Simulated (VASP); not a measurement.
A run of VASP 6.6.1:

The input INCAR:

```
PREC = Accurate
ENCUT = 520
EDIFF = 1E-6
ISMEAR = -1
SIGMA = 0.05
LREAL = False
LASPH = True
NELM = 100
ALGO = Normal
ISIF = 2
LWAVE = False
LCHARG = False
GGA = PE
NBANDS = 34
```

The input KPOINTS:

```
regular mesh
0
Gamma
  6 6 6
```

Contents of POSCAR:

```
ScRu3
1.0
    4.0172057400      0.0000000000      0.0000000000
    0.0000000000      4.0172057400      0.0000000000
    0.0000000000      0.0000000000      3.9384370000
Ru Sc
3 1
Direct
    0.5000000000      0.5000000000      0.0000000000
    0.5000000000      0.0000000000      0.5000000000
    0.0000000000      0.5000000000      0.5000000000
    0.0000000000      0.0000000000      0.0000000000
```

Potentials or basis: VASP PAW PBE potentials, release 64 (Ru_pv, Sc_sv).

Run with:

```bash
$ cat potpaw_PBE.64/Ru_pv/POTCAR potpaw_PBE.64/Sc_sv/POTCAR > POTCAR
$ mpirun -np 1 vasp_std > vasp.out
```

Hardware: 1 thread of Intel(R) Xeon(R) Platinum 8375C CPU @ 2.90GHz (Ice Lake), on a shared host.

Estimate the wall time of this run.

It took 110 s on 1 thread of Intel(R) Xeon(R) Platinum 8375C CPU @ 2.90GHz (Ice Lake), with other jobs on the host, peak memory 0.21 GiB. Counts: scf iterations 15, k points 40.
